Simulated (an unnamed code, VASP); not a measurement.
Two plane-wave programs on BP

```
B P
1.0
     3.19049    0.00000    0.00000
    -1.59524    2.76304    0.00000
     0.00000    0.00000   21.40000
B P
1 1
Direct
  0.33333 0.66667 0.65910
  0.66667 0.33333 0.65847
```

Alike in both runs: task single point; functional PBEsol; dispersion D4; k mesh 12 × 12 × 1; occupations gaussian, width 0.04 eV; no spin polarisation.

|  | VASP | unnamed code |
| --- | --- | --- |
| version | VASP 6.6.1 | unnamed code |
| potentials or method | VASP PAW PBE potentials, release 64 (B, P), cutoff 420 eV | scalar-relativistic, plane waves, PAW |
| valence electrons in the cell | 8 | 8 |

```csv
,VASP,unnamed code,unnamed code less VASP
gap on the k mesh at the Fermi level (eV),0.86,0.85,-0.014
least direct gap on the mesh (eV),0.86,0.85,-0.014
rms of the force components (eV/Å),0.020,0.020,+0.0001
```

VASP's potentials were made for PBE, not for PBEsol, and the unnamed code warns of the same on its side. Atom by atom the forces differ by 0.000 eV/Å (rms over components).

How long it took:

|  | VASP | unnamed code |
| --- | --- | --- |
| wall time | not given | 1.4 s |
| run on | 1 core | 2 threads |
| processor | AMD EPYC 9R45 (Zen 5) | Intel Xeon 6975P-C (Granite Rapids) |
| launch command | `mpirun -np 1 vasp_std > vasp.out` | `dft run input.yaml --threads 2 --pin off --max-ram 5120MiB --backend cpu --events-out ev --progress --plain --runs-dir out` |

Each time is that of a single run on a shared host, so it is rough. A time includes anything else that the run computed. The unnamed code was a development build. These times show the scale of the cost.
